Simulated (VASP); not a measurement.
GePbSe2:

```
Ge Se Pb
1.0
     4.19498    0.00000    0.00000
     0.00000    4.19498    0.00000
     0.00000    0.00000    5.94538
Ge Se Pb
1 2 1
Direct
  0.00000 0.00000 0.00000
  0.00000 0.00000 0.50000
  0.50000 0.50000 0.00000
  0.50000 0.50000 0.50000
```

Base run:

```yaml
Program: VASP 6.6.1
Functional: r2SCAN
Potentials_or_basis: VASP PAW PBE potentials, release 64 (Ge_d, Se, Pb_d)
Cutoff: 550 eV
k_mesh: 6 × 6 × 4
Occupations: fermi-dirac, width 0.02 eV
Spin: no spin polarisation
```

Its results: band gap on the k mesh 0.08 eV; pressure 0.0 GPa.

Problem. The run is repeated on the same cell with these changes: functional from r2SCAN to PBE; cutoff from 550 eV to 500 eV. What comes out?

Solution. Band gap on the k mesh 0.09 eV; pressure 1.0 GPa.

Caveats: spin-orbit coupling is left out, which moves the levels of the heavy elements; the PAW data sets were made with another functional, which shifts forces and pressure a little (at least some runs).

A k mesh can miss the band edges.

Wall times with 4 atoms in the input: PBE single point, 67 s; r2SCAN single point, 3.2 min. They ran on one MPI rank of Intel Xeon 8481C. Launch command: `mpirun -np 1 vasp_std > vasp.out`. Each time covers all that its run computed. The hosts were shared with other jobs.
